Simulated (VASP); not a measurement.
Runs of VASP 6.6.1 on TePtS. The structure is that of space group P3m1 (No. 156), or close to it. The cells are those of the table. 

```csv
level,potentials or basis,cell,smearing,gap on the mesh (eV),largest force (eV/Å)
r2SCAN,"VASP PAW PBE potentials, release 64 (Pt, S, Te)","a = 3.773, b = 3.773, c = 30.106 Å, angles 90.0, 90.0, 120.0°, 3 atoms",gaussian 0.01 eV,1.10,0.02
r2SCAN,"VASP PAW PBE potentials, release 64 (Pt, S, Te)","a = 3.773, b = 3.773, c = 30.106 Å, angles 90.0, 90.0, 120.0°, 3 atoms",fermi-dirac 0.02 eV,1.10,0.02
LDA,"VASP PAW LDA potentials, release 64 (Pt, S, Te)","a = 3.773, b = 3.773, c = 30.106 Å, angles 90.0, 90.0, 120.0°, 3 atoms",gaussian 0.01 eV,0.91,0.57
PBE,"VASP PAW PBE potentials, release 64 (Pt, S, Te)","a = 3.773, b = 3.773, c = 30.106 Å, angles 90.0, 90.0, 120.0°, 3 atoms",fermi-dirac 0.02 eV,(a),0.22
LDA,"VASP PAW LDA potentials, release 64 (Pt, S, Te)","a = 3.732, b = 3.732, c = 30.106 Å, angles 90.0, 90.0, 120.0°, 3 atoms",fermi-dirac 0.02 eV,0.85,0.02
PBE,"VASP PAW PBE potentials, release 64 (Pt, S, Te)","a = 3.811, b = 3.811, c = 30.106 Å, angles 90.0, 90.0, 120.0°, 3 atoms",fermi-dirac 0.02 eV,0.92,0.03
PBEsol,"VASP PAW PBE potentials, release 64 (Pt, S, Te)","a = 3.759, b = 3.759, c = 30.106 Å, angles 90.0, 90.0, 120.0°, 3 atoms",fermi-dirac 0.02 eV,(b),0.02
```

Alike in all rows: task single point; no spin polarisation; k mesh 12 × 12 × 1; cutoff (eV) 520.

Fill in the values left out.

(a) 0.96; (b) 0.87.

Caveats: spin-orbit coupling is left out, which moves the levels of the heavy elements; the PAW data sets were made with another functional, which shifts forces and pressure a little (some runs).

A k mesh can miss the band edges, and the runs leave out spin-orbit coupling on Pt, Te.

Wall-clock times with 3 atoms in the input: LDA single point (2 runs), 3.2 to 3.6 min each; PBE single point (2 runs), 3.3 to 3.6 min each; PBEsol single point, 4.6 min; r2SCAN single point (2 runs), 18 min each. They ran on one MPI rank of Intel Xeon 6975P-C. Launch command: `mpirun -np 1 vasp_std > vasp.out`. This isn't a like-for-like benchmark. The hosts were shared with other jobs, which can slow a run.
